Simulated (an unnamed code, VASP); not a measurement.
**CaF2 in VASP and in the unnamed code**

```
Ca F
1.0
     3.74710    0.00000    0.00000
     0.00000    3.74710    0.00000
     0.00000    0.00000    3.06490
Ca F
1 2
Direct
  0.00000 0.00000 0.50000
  0.00000 0.50000 0.00000
  0.50000 0.00000 0.00000
```

Change from the starting cell: strain +0.0150 x Voigt [0, 0, 1, 0, 0, 0], atoms carried along.

Alike in both runs: task single point; functional PBE; k mesh 6 × 6 × 8; occupations gaussian, width 0.05 eV; no spin polarisation.

```csv
,VASP,unnamed code
version,VASP 6.6.1,unnamed code
potentials or method,"VASP PAW PBE potentials, release 64 (Ca_sv, F), cutoff 600 eV","scalar-relativistic, plane waves, PAW"
valence electrons in the cell,24,24
```

```tsv
	VASP	unnamed code	unnamed code less VASP
gap on the k mesh at the Fermi level (eV)	5.11	5.12	+0.010
least direct gap on the mesh (eV)	5.69	5.70	+0.009
pressure (GPa)	-1.1	-1.2	-0.08
traceless stress, the component that is largest in VASP (GPa)	-1.85	-1.96	-0.112
```

Cost of the runs:

|  | VASP | unnamed code |
| --- | --- | --- |
| wall time | not given | 5 s |
| run on | 1 core | 1 thread |
| processor | AMD EPYC 7R13 | AMD EPYC 7571 |
| launch command | `mpirun -np 1 vasp_std > vasp.out` | `dft run input.yaml --threads 1 --pin off --max-ram 2560MiB --backend cpu --events-out ev --progress --plain --runs-dir out` |

Each run was timed once on a shared host, so it is rough. A run may also have computed things that aren't shown. The unnamed code was a development build. These times show the scale of the cost.
